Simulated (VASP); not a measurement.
A run of VASP 6.6.1 is set up as follows.

The input INCAR:

```
PREC = Accurate
ENCUT = 600
EDIFF = 1E-6
ISMEAR = 0
SIGMA = 0.05
LREAL = F
LASPH = T
NELM = 200
ALGO = Normal
ISIF = 2
LWAVE = F
LCHARG = F
GGA = PS
NBANDS = 15
GGA_COMPAT = F
LMAXMIX = 6
```

File KPOINTS:

```
Automatic mesh
0
Gamma
  12 12 12
```

Contents of POSCAR:

```
CeC
1.0
    0.0000000000      2.7007290419      2.7007290419
    2.7007290419      0.0000000000      2.7007290419
    2.7007290419      2.7007290419      0.0000000000
Ce C
1 1
Direct
    0.0000000000      0.0000000000      0.0000000000
    0.2500000000      0.2500000000      0.2500000000
```

Potentials or basis: VASP PAW PBE potentials, release 64 (Ce, C).

Run with:

```console
$ cat potpaw_PBE.64/Ce/POTCAR potpaw_PBE.64/C/POTCAR > POTCAR
$ mpirun -np 1 vasp_std > vasp.out
```

Task: Estimate the pressure.

Result: 1.1 GPa.

Task: What does it give for the band gap on the k mesh?

Result: 0.07 eV (least direct gap 0.78 eV).

Caveat: the PAW data sets were made with another functional, which shifts forces and pressure a little; spin-orbit coupling is left out, which moves the levels of the heavy elements; semilocal functionals describe open f shells poorly, which spoils levels, moments and volumes. Spin polarisation is off, so any magnetic state and its effect on volume and gap are missing.

Run time: the PBEsol single point behind this (2 atoms in its input) took 70 s of wall time on one MPI rank of Intel Xeon 8481C. The host was shared with other jobs, which can slow a run.
